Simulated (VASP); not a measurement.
# CoSi2 in VASP: single point with PBE+D3(BJ)

Aim: the single point of CoSi2 with PBE+D3(BJ).

All numbers are computed with VASP 6.6.1; they aren't measurements. Logs are shortened: lines on timing, memory, paths and dates and some standing lists are left out, and cuts for length are marked.

### 1 The cell of the first run

The cell holds a slab with vacuum, 6 atoms: a = 3.867 Å, b = 3.867 Å, c = 26.037 Å, α = 90.00°, β = 90.00°, γ = 120.00°.

### 2 Single point, PBE+D3(BJ)

Input file INCAR:

```
SYSTEM = CoSi2
ALGO = Normal ; DIPOL = 0.5 0.5 0.698
EDIFF = 1E-6 ; ENCUT = 520
GGA = PE ; GGA_COMPAT = .False.
IDIPOL = 3 ; ISIF = 2
ISMEAR = 1 ; IVDW = 12
LASPH = .True. ; LCHARG = .False.
LDIPOL = .True. ; LREAL = .False.
LWAVE = .False. ; NBANDS = 26
NELM = 120 ; NELMDL = -8
PREC = Accurate ; SIGMA = 0.1
```

Input file KPOINTS:

```
k-points
0
Gamma
  12 12 1
  0 0 0
```

Input file POSCAR:

```
CoSi2
1.0
    3.8673370829      0.0000000000      0.0000000000
   -1.9336685415      3.3492121588      0.0000000000
    0.0000000000      0.0000000000     26.0365670023
Si Co
4 2
Direct
    0.6666666667      0.3333333333      0.6167091488
    0.0000000000      1.0000000000      0.6678081143
    0.3333333333      0.6666666667      0.7275720121
    0.6666666667      0.3333333333      0.7785684952
    0.3333333333      0.6666666667      0.6395733710
    0.0000000000      1.0000000000      0.7558863622
```

Potentials or basis: VASP PAW PBE potentials, release 64 (Si, Co).

Run with:

```sh
$ cat potpaw_PBE.64/Si/POTCAR potpaw_PBE.64/Co/POTCAR > POTCAR
$ mpirun -np 1 vasp_std > vasp.out
```

OUTCAR:

```text
SYSTEM = CoSi2
   EDIFF = 1E-6
   ENCUT = 520
   GGA = PE
   ISIF = 2
   ISMEAR = 1
   IVDW = 12
   LASPH = .True.
   LREAL = .False.
   NELM = 120
   NELMDL = -8
   PREC = Accurate
 IVDW          = 12

 ion  position               nearest neighbor table
   1  0.667  0.333  0.617-   5 2.31   5 2.31   5 2.31   2 2.60   2 2.60   2 2.60
   2  0.000  0.000  0.668-   6 2.29   5 2.35   5 2.35   5 2.35   1 2.60   1 2.60   1 2.60   3 2.72
                             3 2.72   3 2.72
   3  0.333  0.667  0.728-   5 2.29   6 2.35   6 2.35   6 2.35   4 2.60   4 2.60   4 2.60   2 2.72
                             2 2.72   2 2.72
   4  0.667  0.333  0.779-   6 2.31   6 2.31   6 2.31   3 2.60   3 2.60   3 2.60
   5  0.333  0.667  0.640-   3 2.29   1 2.31   1 2.31   1 2.31   2 2.35   2 2.35   2 2.35
   6  0.000  0.000  0.756-   2 2.29   4 2.31   4 2.31   4 2.31   3 2.35   3 2.35   3 2.35

  LATTYP: Found a hexagonal cell.
 ALAT       =     3.8673370829
 C/A-ratio  =     6.7324276225

  Lattice vectors:

 A1 = (   3.8673370829,   0.0000000000,   0.0000000000)
 A2 = (  -1.9336685415,   3.3492121588,   0.0000000000)
 A3 = (   0.0000000000,   0.0000000000,  26.0365670023)

Analysis of symmetry for initial positions (statically):
=====================================================================
 Subroutine PRICEL returns:
 Original cell was already a primitive cell.

 Routine SETGRP: Setting up the symmetry group for a
 hexagonal supercell.

 Subroutine GETGRP returns: Found  6 space group operations
 (whereof  6 operations were pure point group operations)
 out of a pool of 24 trial point group operations.

The static configuration has the point symmetry C_3v.

Analysis of symmetry for dynamics (positions and initial velocities):
=====================================================================
 Subroutine PRICEL returns:
 Original cell was already a primitive cell.

 Routine SETGRP: Setting up the symmetry group for a
 hexagonal supercell.

 Subroutine GETGRP returns: Found  6 space group operations
 (whereof  6 operations were pure point group operations)
 out of a pool of 24 trial point group operations.

The dynamic configuration has the point symmetry C_3v.

 Subroutine INISYM returns: Found  6 space group operations
 (whereof  6 operations are pure point group operations),
 and found     1 'primitive' translations

----------------------------------------------------------------------------------------

                                     Primitive cell

  volume of cell :     337.2395

  direct lattice vectors                    reciprocal lattice vectors
     3.867337083  0.000000000  0.000000000     0.258575857  0.149288841  0.000000000
    -1.933668541  3.349212159  0.000000000     0.000000000  0.298577681  0.000000000
     0.000000000  0.000000000 26.036567002     0.000000000  0.000000000  0.038407521

  length of vectors
     3.867337083  3.867337083 26.036567002     0.298577681  0.298577681  0.038407521

  position of ions in fractional coordinates (direct lattice)
     0.666666667  0.333333333  0.616709149
     0.000000000  0.000000000  0.667808114
     0.333333333  0.666666667  0.727572012
     0.666666667  0.333333333  0.778568495
     0.333333333  0.666666667  0.639573371
     0.000000000  0.000000000  0.755886362

  ion indices of the primitive-cell ions
   primitive index   ion index
                 1           1
                 2           2
                 3           3
                 4           4
                 5           5
                 6           6

----------------------------------------------------------------------------------------

 KPOINTS: k-points

Automatic generation of k-mesh.
 Grid dimensions read from file:
 generate k-points for:   12   12    1

 Generating k-lattice:

  Cartesian coordinates                     Fractional coordinates (reciprocal lattice)
     0.021547988  0.012440737  0.000000000     0.083333333  0.000000000  0.000000000
     0.000000000  0.024881473  0.000000000     0.000000000  0.083333333  0.000000000
     0.000000000  0.000000000  0.038407521     0.000000000  0.000000000  1.000000000

  Length of vectors
     0.024881473  0.024881473  0.038407521

  Shift w.r.t. Gamma in fractional coordinates (k-lattice)
     0.000000000  0.000000000  0.000000000

 Subroutine IBZKPT returns following result:
 ===========================================

 Found     19 irreducible k-points:

 Following reciprocal coordinates:
            Coordinates               Weight
  0.000000  0.000000  0.000000      1.000000
  0.083333 -0.000000  0.000000      6.000000
  0.166667  0.000000  0.000000      6.000000
  0.250000  0.000000  0.000000      6.000000
  0.333333  0.000000  0.000000      6.000000
  0.416667  0.000000  0.000000      6.000000
[... 11 lines left out ...]
  0.333333  0.250000  0.000000     12.000000
  0.333333  0.333333  0.000000      2.000000
   k-points           NKPTS =     19   k-points in BZ     NKDIM =     19   number of bands    NBANDS=     26
   number of dos      NEDOS =    301   number of ions     NIONS =      6
   total plane-waves  NPLWV = 176400
   dimension x,y,z NGX =    30 NGY =   30 NGZ =  196
   dimension x,y,z NGXF=    60 NGYF=   60 NGZF=  392
   ions per type =               4   2
   NGX,Y,Z   is equivalent  to a cutoff of  12.90, 12.90, 12.51 a.u.
   NGXF,Y,Z  is equivalent  to a cutoff of  25.79, 25.79, 25.03 a.u.
 SYSTEM =  CoSi2
   PREC   = accura    normal or accurate (medium, high low for compatibility)
   ISTART =      0    job   : 0-new  1-cont  2-samecut
   ICHARG =      2    charge: 1-file 2-atom 10-const
   ISPIN  =      1    spin polarized calculation?
   LNONCOLLINEAR =      F non collinear calculations
   LSORBIT =      F    spin-orbit coupling
   LASPH  =      T    aspherical Exc in radial PAW
   ENCUT  =  520.0 eV  38.22 Ry    6.18 a.u.   7.19  7.19 48.41*2*pi/ulx,y,z
   NELM   =    120;   NELMIN=  2; NELMDL= -8     # of ELM steps
   EDIFF  = 0.1E-05   stopping-criterion for ELM
   LREAL  =      F    real-space projection
   EDIFFG = 0.1E-04   stopping-criterion for IOM
   NSW    =      0    number of steps for IOM
   IBRION =     -1    ionic relax: 0-MD 1-quasi-New 2-CG
   NFREE  =      0    steps in history (QN), initial steepest desc. (CG)
   ISIF   =      2    stress and relaxation
   ISYM   =      2    0-nonsym 1-usesym 2-fastsym
   POTIM  = 0.5000    time-step for ionic-motion
   TEBEG  =    0.0;   TEEND  =   0.0 temperature during run
   PSTRESS=    0.0 pullay stress
   NELECT =      34.0000    total number of electrons
   NUPDOWN=      -1.0000    fix difference up-down
   EMIN   =  10.00;   EMAX   =-10.00  energy-range for DOS
   EFERMI =   0.00;   METHOD = LEGACY
   ISMEAR =     1;   SIGMA  =   0.10  broadening in eV -4-tet -1-fermi 0-gaus
   EFERMI_NEDOS =   21; number of points for ismear=-14 and -15
   IALGO  =     38    algorithm
   IMIX   =      4    mixing-type and parameters
     AMIX     =   0.40;   BMIX     =  1.00
     AMIX_MAG =   1.60;   BMIX_MAG =  1.00
  volume/ion in A,a.u.               =      56.21       379.30
  Fermi-wavevector in a.u.,A,eV,Ry     =   0.761942  1.439861  7.898930  0.580555
  Thomas-Fermi vector in A             =   1.861293
   LORBIT       =      0    0 simple, 1 ext, 2 COOP (PROOUT), +10 PAW based schemes
   GGA     = PE    functional components
   LHFCALC =     F    Hartree Fock is set to
   AEXX    =    0.0000 exact exchange contribution
   IVDW    =    12    specifies the selected vdW correction
   LEPSILON=     F    determine dielectric tensor
   LRPA    =     F    only Hartree local field effects (RPA)
 non-spin polarized calculation
 Methfessel and Paxton  Order N= 1 SIGMA  =   0.10
  energy-cutoff  :      520.00
  volume of cell :      337.24
 maximum number of plane-waves:      9123
 NGX is ok and might be reduce to    30
   NGX = 15   NGY = 15   NGZ = 97

 dipolmoment           0.000000      0.000000     -0.000549 electrons x Angstroem

 number of electron      33.9999994 magnetization

 dipolmoment           0.000000      0.000000      0.000114 electrons x Angstroem

 Free energy of the ion-electron system (eV)
  ---------------------------------------------------
  ext. energy  EPLUGINS =         0.00000000
  ---------------------------------------------------
  free energy    TOTEN  =       -36.29305467 eV

  energy without entropy =      -36.28811282  energy(sigma->0) =      -36.29140739

 E-fermi :  -1.6725     XC(G=0):  -3.4120

 val. band max:       -1.6831458756   @ k =   0.1667   0.0833   0.0000
 cond. band min:      -1.6633302924   @ k =   0.3333   0.2500   0.0000
 fundamental gap:      0.0198155833
 Fermi energy:        -1.6725200885

 k-point     1 :       0.0000    0.0000    0.0000
  band No.  band energies     occupation
      1     -14.0422      2.00000
      2     -12.0435      2.00000
      3      -8.2838      2.00000
      4      -5.4724      2.00000
      5      -5.4724      2.00000
      6      -5.2675      2.00000
[... 18 lines left out ...]
     25       1.8660      0.00000
     26       2.8448      0.00000

 k-point     2 :       0.0833   -0.0000    0.0000
  band No.  band energies     occupation
      1     -13.9530      2.00000
      2     -11.9555      2.00000
      3      -8.2468      2.00000
      4      -5.8420      2.00000
      5      -5.4865      2.00000
      6      -5.3941      2.00000
[... 18 lines left out ...]
     25       2.7909      0.00000
     26       3.0626      0.00000

 k-point     3 :       0.1667    0.0000    0.0000
  band No.  band energies     occupation
      1     -13.6869      2.00000
      2     -11.6946      2.00000
      3      -8.1665      2.00000
      4      -6.5510      2.00000
      5      -5.7460      2.00000
      6      -5.4932      2.00000
[... 427 lines left out ...]
 k-point    18 :       0.3333    0.2500    0.0000
  band No.  band energies     occupation
      1     -10.9663      2.00000
      2     -10.0974      2.00000
      3      -9.3536      2.00000
      4      -9.0791      2.00000
      5      -7.0220      2.00000
      6      -6.1330      2.00000
[... 18 lines left out ...]
     25       4.0211      0.00000
     26       4.8293      0.00000

 k-point    19 :       0.3333    0.3333    0.0000
  band No.  band energies     occupation
      1     -10.2824      2.00000
      2     -10.2796      2.00000
      3      -9.8297      2.00000
      4      -8.9907      2.00000
      5      -6.7847      2.00000
      6      -6.7812      2.00000
[... 18 lines left out ...]
     25       4.2745      0.00000
     26       4.9246      0.00000

------------------------ aborting loop because EDIFF is reached ----------------------------------------

 vacuum level on the upper side and lower side of the slab       (xc-potential included)        -0.008        -0.009

 Edisp (eV)   -1.71570

 E8    (eV) :    -0.7612

  FORCE on cell =-STRESS in cart. coord.  units (eV):
  Direction    XX          YY          ZZ          XY          YZ          ZX
  --------------------------------------------------------------------------------------
  -------------------------------------------------------------------------------------
  Total      -5.13743    -5.13743    -0.09721     0.00000     0.00000    -0.00000
  in kB     -24.40720   -24.40720    -0.46181     0.00000     0.00000    -0.00000
  external pressure =      -16.43 kB  Pullay stress =        0.00 kB

 VOLUME and BASIS-vectors are now :
 -----------------------------------------------------------------------------
  energy-cutoff  :      520.00
  volume of cell :      337.24
      direct lattice vectors                 reciprocal lattice vectors
     3.867337083  0.000000000  0.000000000     0.258575857  0.149288841  0.000000000
    -1.933668541  3.349212159  0.000000000     0.000000000  0.298577681  0.000000000
     0.000000000  0.000000000 26.036567002     0.000000000  0.000000000  0.038407521

 POSITION                                       TOTAL-FORCE (eV/Angst)
 -----------------------------------------------------------------------------------
      1.93367      1.11640     16.05699        -0.000000     -0.000000      0.014928
      0.00000      0.00000     17.38743         0.000000     -0.000000     -0.021562
     -0.00000      2.23281     18.94348        -0.000000      0.000000      0.025556
      1.93367      1.11640     20.27125        -0.000000     -0.000000      0.003110
     -0.00000      2.23281     16.65229         0.000000      0.000000      0.018992
      0.00000      0.00000     19.68069         0.000000     -0.000000     -0.041025
 -----------------------------------------------------------------------------------
    total drift:                                0.000000     -0.000000     -0.000039

  FREE ENERGIE OF THE ION-ELECTRON SYSTEM (eV)
  ---------------------------------------------------
  free  energy   TOTEN  =       -38.0087551314 eV

  energy  without entropy=      -38.0038132815  energy(sigma->0) =      -38.00710785

 vacuum level on the upper side and lower side of the slab         3.459         3.458
```

It took 13 min on 1 thread of Intel Xeon 8259CL, shared host; peak memory 0.48 GiB.

What came out:

| Quantity | Value |
| --- | --- |
| Free energy | -38.0088 eV |
| Largest force | 0.041 eV/Å |
| Band gap on the k mesh | zero (bands 17 and 18 overlap by 2.20 eV) |
| Dispersion energy per atom | -0.286 eV |

Forces in eV/Å, atoms in the order of the input:
```
Si   0.000  0.000  0.015
Si   0.000  0.000 -0.022
Si   0.000  0.000  0.026
Si   0.000  0.000  0.003
Co   0.000  0.000  0.019
Co   0.000  0.000 -0.041
```
